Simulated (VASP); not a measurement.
# Be2Au: single point with PBE

Be2Au:

```xyz
3
Lattice="0.0000 2.5698 2.5698 2.5698 0.0000 2.5698 2.5698 2.5698 0.0000" Properties=species:S:1:pos:R:3 pbc="T T T"
Au    0.0000    0.0000    0.0000
Be    1.2849    1.2849    1.2849
Be    3.8548    3.8548    3.8548
```

```
Program                : VASP 6.6.1
Task                   : single point
Functional             : PBE
Potentials or basis    : VASP PAW PBE potentials, release 64 (Au, Be)
Cutoff                 : 600 eV
k mesh                 : 11 × 11 × 11
Occupations            : fermi-dirac, width 0.1 eV
Spin                   : no spin polarisation
Dipole correction      : no
Further INCAR settings : ALGO = Normal; EDIFF = 1e-06; NBANDS = 14
```

- Pressure: 30.9 GPa
- Band gap on the k mesh: zero (an odd number of electrons rules out a gap without spin polarisation)

Levels at points of the mesh, in eV from the Fermi level:
```csv
k point,band 5,band 6,band 7,band 8,band 9,band 10
"(0.00, 0.00, 0.00)",-5.73,-5.73,7.18,7.18,7.18,7.31
```

Run time: 64 s on 1 thread of Intel Xeon 8481C, with other jobs on the host, peak memory 0.19 GiB.

Caveat: the cell stands under pressure; spin-orbit coupling is left out, which moves the levels of the heavy elements.
